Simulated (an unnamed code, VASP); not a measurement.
One calculation of ZrH, two programs

```xyz
4
Lattice="3.1903 0.0000 0.0000 0.0000 3.1903 0.0000 0.0000 0.0000 4.9905" Properties=species:S:1:pos:R:3 pbc="T T T"
Zr    0.0000    1.5951    0.0000
Zr    1.5951    0.0000    2.4953
H     0.0000    0.0000    3.7429
H     0.0000    0.0000    1.2476
```

Alike in both runs: functional PBEsol; k mesh 14 × 14 × 8; occupations gaussian, width 0.1 eV; no spin polarisation.

The unnamed code relaxed the structure, and its values are those at the end. VASP's run is a single point on that final structure, the one shown.

|  | VASP | unnamed code |
| --- | --- | --- |
| version | VASP 6.6.1 | unnamed code |
| potentials or method | VASP PAW PBE potentials, release 64 (Zr_sv, H), cutoff 520 eV | scalar-relativistic, plane waves, PAW |
| valence electrons in the cell | 26 | 26 |

|  | VASP | unnamed code | unnamed code less VASP |
| --- | --- | --- | --- |
| gap on the k mesh at the Fermi level (eV) | none | none | - |
| pressure (GPa) | 0.1 | 0.0 | -0.04 |

VASP's potentials were made for PBE, not for PBEsol. A gap of «none» marks a metal or a gap that the smearing closes.

How long it took:

|  | unnamed code | VASP |
| --- | --- | --- |
| wall time | 42 s | not given |
| run on | 1 thread | 1 core |
| processor | Arm Neoverse V2 | virtual AMD Turin |
| launch command | `dft run input.yaml --threads 1 --pin off --max-ram 2560MiB --backend cpu --events-out ev --progress --plain --runs-dir out` | `mpirun -np 1 vasp_std > vasp.out` |

Each run was timed once on a host shared with other jobs, which can slow it. The unnamed code's time covers its whole relaxation, of 5 steps. The unnamed code was a development build.
